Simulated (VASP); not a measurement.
Input of a VASP 6.6.1 run:

File INCAR:

```
SYSTEM = PtS2
  ALGO = Normal
  DIPOL = 0.5 0.5 0.391
  EDIFF = 1E-6
  ENCUT = 400
  GGA = PE
  GGA_COMPAT = .False.
  IDIPOL = 3
  ISIF = 2
  ISMEAR = 0
  IVDW = 12
  LASPH = .True.
  LCHARG = .True.
  LDIPOL = .True.
  LELF = .True.
  LREAL = .False.
  LVACPOTAV = .True.
  LVHAR = .True.
  LWAVE = .False.
  NBANDS = 31
  NELM = 120
  NELMDL = -8
  PREC = Accurate
  SIGMA = 0.1
```

Contents of KPOINTS:

```
k-points
0
Gamma
  12 12 1
  0 0 0
```

POSCAR

```
PtS2
1.0
    3.4284635896      0.0000000000      0.0000000000
   -1.7142317948      2.9691365645      0.0000000000
    0.0000000000      0.0000000000     23.1690059799
Pt S
2 4
Direct
    0.0000000000      0.0000000000      0.2553951387
    0.6666666667      1.3333333333      0.5270728703
    0.3333333333      0.6666666667      0.3165652854
    0.3333333333      0.6666666667      0.1942249920
    0.3333333333      0.6666666667      0.5882430171
    0.3333333333      0.6666666667      0.4659027236
```

Potentials or basis: VASP PAW PBE potentials, release 64 (Pt, S).

The run is started by

```sh
$ cat potpaw_PBE.64/Pt/POTCAR potpaw_PBE.64/S/POTCAR > POTCAR
$ mpirun -np 1 vasp_std > vasp.out
```

Task: Predict the largest force.

Result: 0.343 eV/Å.

Task: Predict the band gap on the k mesh.

Result: Zero (bands 22 and 23 overlap by 0.67 eV).

Forces in eV/Å, atoms in the order of the input:
```
Pt   0.000  0.000  0.343
Pt   0.000  0.000 -0.343
S    0.000  0.000 -0.067
S    0.000  0.000 -0.098
S    0.000  0.000  0.098
S    0.000  0.000  0.067
```

Caveat: spin-orbit coupling is left out, which moves the levels of the heavy elements.

Time and hardware: the PBE+D3(BJ) single point behind this (6 atoms in its input) took 3.8 min of wall time on one MPI rank of Intel Xeon 8481C. The host was shared, so the time is rough.
